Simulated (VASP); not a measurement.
Runs of VASP 6.6.1 on AlCu. The structure is that of space group P4mm (No. 99), or close to it. The cells are those of the table. 

```csv
cell,gap on the mesh (eV),pressure (GPa),largest force (eV/Å)
"a = 3.005 Å, 2 atoms",none,(a),0.60
"a = 2.981 Å, 2 atoms",none,-1.3,0.66
"a = 2.882 Å, 2 atoms",none,13.7,0.98
"a = 3.030 Å, 2 atoms",none,-7.3,0.53
```

Alike in all rows: task single point; level PBEsol; potentials or basis VASP PAW PBE potentials, release 64 (Al, Cu); no spin polarisation; k mesh 16 × 16 × 16; cutoff (eV) 520; smearing gaussian 0.15 eV.

Problem. Fill in the values left out.

Solution. (a) -4.6.

Caveats: the PAW data sets were made with another functional, which shifts forces and pressure a little; the cell stands under tension (at least some runs); the cell stands under pressure (at least some runs).

A gap of «none» marks levels without a gap at the run's occupations.

Cost: 4 timed runs behind this (PBEsol single point; inputs of 2 atoms) needed 1.9 to 4.1 min of wall time each, on one MPI rank of Intel Xeon Platinum 8375C (Ice Lake). Launch command: `mpirun -np 1 vasp_std > vasp.out`. The hosts were shared with other jobs, which can slow a run.
